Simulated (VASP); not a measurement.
Set up this calculation in VASP 6.6.1, as the native input.

```
Task                   : single point
Functional             : PBEsol
Potentials or basis    : VASP PAW PBE potentials, release 64 (W_sv, O)
Cutoff                 : 520 eV
k mesh                 : 8 × 8 × 8
Occupations            : gaussian, width 0.15 eV
Spin                   : no spin polarisation
Dipole correction      : no
Further INCAR settings : ALGO = Normal; EDIFF = 1e-06; NBANDS = 58
```

The structure of W3O lies in POSCAR:

```
W3O
1.0
    4.8313496810      0.0362351226      0.0000000000
    0.0362351226      4.8313496810      0.0000000000
    0.0000000000      0.0000000000      4.8313496810
W O
6 2
Direct
    0.5000000000      0.7500000000      0.0000000000
    0.0000000000      0.5000000000      0.7500000000
    0.2500000000      0.0000000000      0.5000000000
    0.5000000000      0.2500000000      0.0000000000
    0.0000000000      0.5000000000      0.2500000000
    0.7500000000      0.0000000000      0.5000000000
    0.5000000000      0.5000000000      0.5000000000
    0.0000000000      0.0000000000      0.0000000000
```

This cell differs from its parent crystal: strain +0.0150 x Voigt [0, 0, 0, 0, 0, 1].

The input as run:

INCAR

```
ALGO = Normal
EDIFF = 1E-6
ENCUT = 520
GGA = PS
ISIF = 2
ISMEAR = 0
LASPH = T
LCHARG = T
LELF = T
LREAL = F
LVHAR = T
LWAVE = F
NBANDS = 58
NELM = 80
PREC = Accurate
SIGMA = 0.15
```

KPOINTS

```
k-points
0
Gamma
  8 8 8
```

Potentials or basis: VASP PAW PBE potentials, release 64 (W_sv, O).

The run is started by

```sh
$ cat potpaw_PBE.64/W_sv/POTCAR potpaw_PBE.64/O/POTCAR > POTCAR
$ mpirun -np 1 vasp_std > vasp.out
```

It gave:

| Property | Result |
| --- | --- |
| Pressure | 1.0 GPa |
| Largest force | 0.124 eV/Å |
| Band gap on the k mesh | zero (bands 48 and 49 overlap by 0.95 eV) |

Caveat: the cell differs from its parent crystal (strain +0.0150 x Voigt [0, 0, 0, 0, 0, 1]); the PAW data sets were made with another functional, which shifts forces and pressure a little; spin-orbit coupling is left out, which moves the levels of the heavy elements.

It took 9.8 min on 1 thread of AMD EPYC 7R13, on a shared host, peak memory 0.55 GiB.
